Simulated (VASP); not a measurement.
A run of VASP 6.6.1:

Contents of INCAR:

```
SYSTEM = C
ALGO     = Normal         ! electronic algorithm
EDIFF    = 1E-6           ! SCF threshold, eV
ENCUT    = 600            ! plane-wave cutoff, eV
GGA      = PE             ! functional
GGA_COMPAT= .False.      
ISIF     = 2              ! what is computed and relaxed
ISMEAR   = 0              ! smearing method
LASPH    = .True.         ! aspherical terms in the spheres
LCHARG   = .False.        ! write CHGCAR
LREAL    = .False.        ! projectors in reciprocal space
LWAVE    = .False.        ! write WAVECAR
NBANDS   = 11             ! bands
NELM     = 120            ! most SCF steps
PREC     = Accurate       ! precision mode
SIGMA    = 0.01           ! smearing width, eV
```

KPOINTS

```
k-points
0
Gamma
  9 9 9
  0 0 0
```

The input POSCAR:

```
C
1.0
    0.0000000000      1.7885753740      1.7885753740
    1.7885753740      0.0000000000      1.7885753740
    1.7885753740      1.7885753740      0.0000000000
C
2
Direct
    0.5000000000      0.5000000000      0.5000000000
    0.7500000000      0.7500000000      0.7500000000
```

Potentials or basis: VASP PAW PBE potentials, release 64 (C).

Command:

```console
$ cat potpaw_PBE.64/C/POTCAR > POTCAR
$ mpirun -np 1 vasp_std > vasp.out
```

Hardware: 1 thread of AMD EPYC 7R43 64-Core Processor (Zen 3) (shared host).

Problem. How long does it take, and how much memory?

Solution. It took 5.2 s on 1 thread of AMD EPYC 7R43 64-Core Processor (Zen 3) (shared host), peak memory 0.08 GiB. Counts: scf iterations 11, k points 35.
